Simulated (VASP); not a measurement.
A run of VASP 6.6.1 is set up as follows.

INCAR

```
  PREC = Accurate
  ENCUT = 520
  EDIFF = 1E-6
  ISMEAR = 0
  SIGMA = 0.01
  LREAL = Auto
  LASPH = T
  NELM = 100
  ALGO = Normal
  ISIF = 2
  LWAVE = F
  LCHARG = F
  GGA = PE
  NBANDS = 354
  LUSENCCL = F
```

File KPOINTS:

```
Automatic mesh
0
Gamma
  1 1 1
```

Contents of POSCAR:

```
WS2
1.0
    6.3754948460      7.3617873312     -7.4744429926
    6.3754948460     -7.3617873312      7.4744429926
   -6.3754948460     -9.2022341639     -7.4744429926
W S
24 48
Direct
    0.1239838290      0.9584462412      0.8324300703
    0.9989838290      0.6667795746      0.6657634036
    0.3739838290      0.2084462412      0.8324300703
    0.2489838290      0.9167795746      0.6657634036
    0.6239838290      0.4584462412      0.8324300703
    0.1239838290      0.6251129079      0.4990967369
    0.4989838291      0.1667795745      0.6657634036
    0.9989838290      0.3334462412      0.3324300703
    0.8739838290      0.7084462412      0.8324300703
    0.3739838290      0.8751129079      0.4990967369
    0.7489838291      0.4167795745      0.6657634036
    0.2489838290      0.5834462412      0.3324300703
    0.6239838291      0.1251129079      0.4990967369
    0.1239838291      0.2917795745      0.1657634036
    0.9989838290      0.0001129079      0.9990967369
    0.4989838290      0.8334462412      0.3324300703
    0.8739838290      0.3751129079      0.4990967369
    0.3739838291      0.5417795746      0.1657634036
    0.7489838291      0.0834462412      0.3324300703
    0.2489838291      0.2501129079      0.9990967369
    0.6239838290      0.7917795746      0.1657634036
    0.4989838290      0.5001129079      0.9990967369
    0.8739838290      0.0417795746      0.1657634036
    0.7489838290      0.7501129079      0.9990967369
    0.5188885003      0.0256790555      0.2945675559
    0.3938885003      0.7340123889      0.1279008892
    0.7688885003      0.2756790555      0.2945675559
    0.6438885003      0.9840123888      0.1279008892
    0.0188885003      0.5256790555      0.2945675559
    0.5188885003      0.6923457222      0.9612342225
    0.8938885003      0.2340123888      0.1279008892
    0.3938885003      0.4006790555      0.7945675559
    0.2688885003      0.7756790555      0.2945675559
    0.7688885003      0.9423457222      0.9612342225
    0.1438885003      0.4840123888      0.1279008892
    0.6438885003      0.6506790555      0.7945675559
    0.0188885003      0.1923457222      0.9612342225
    0.5188885003      0.3590123888      0.6279008892
    0.3938885003      0.0673457222      0.4612342225
    0.8938885003      0.9006790555      0.7945675559
    0.2688885003      0.4423457222      0.9612342225
    0.7688885003      0.6090123888      0.6279008892
    0.1438885003      0.1506790555      0.7945675559
    0.6438885003      0.3173457222      0.4612342225
    0.0188885003      0.8590123888      0.6279008892
    0.8938885003      0.5673457222      0.4612342225
    0.2688885003      0.1090123889      0.6279008892
    0.1438885003      0.8173457222      0.4612342225
    0.7290776706      0.0023247033      0.4814023739
    0.6040776706      0.7106580366      0.3147357072
    0.9790776706      0.2523247033      0.4814023739
    0.8540776706      0.9606580366      0.3147357072
    0.2290776706      0.5023247033      0.4814023739
    0.7290776706      0.6689913699      0.1480690405
    0.1040776706      0.2106580366      0.3147357072
    0.6040776706      0.3773247033      0.9814023739
    0.4790776706      0.7523247033      0.4814023739
    0.9790776706      0.9189913699      0.1480690405
    0.3540776706      0.4606580366      0.3147357072
    0.8540776706      0.6273247033      0.9814023739
    0.2290776706      0.1689913699      0.1480690405
    0.7290776706      0.3356580366      0.8147357072
    0.6040776706      0.0439913699      0.6480690405
    0.1040776706      0.8773247033      0.9814023739
    0.4790776706      0.4189913699      0.1480690405
    0.9790776706      0.5856580366      0.8147357072
    0.3540776706      0.1273247033      0.9814023739
    0.8540776706      0.2939913699      0.6480690405
    0.2290776706      0.8356580366      0.8147357072
    0.1040776706      0.5439913699      0.6480690405
    0.4790776706      0.0856580366      0.8147357072
    0.3540776706      0.7939913699      0.6480690405
```

Potentials or basis: VASP PAW PBE potentials, release 64 (W_sv, S).

Run with:

```bash
$ cat potpaw_PBE.64/W_sv/POTCAR potpaw_PBE.64/S/POTCAR > POTCAR
$ mpirun -np 1 vasp_gam > vasp.out
```

Task: What does it give for the pressure?

Result: -0.1 GPa.

Task: Estimate the largest force.

Result: 0.040 eV/Å.

Task: Estimate the band gap on the k mesh.

Result: 2.26 eV.

Stress tensor (GPa, compression positive):
```
-0.20  0.00  0.00
 0.00  0.00  0.01
 0.00  0.01 -0.20
```

Caveat: the k points lie up to 0.62 Å⁻¹ apart; spin-orbit coupling is left out, which moves the levels of the heavy elements. A k mesh can miss the band edges.

Cost: the PBE single point behind this (72 atoms in its input) took 2.9 min (wall time) on one NVIDIA H100 GPU, with one MPI rank of AMD EPYC 7R13 (Zen 3). The host and GPU were shared with other jobs, which can slow a run.
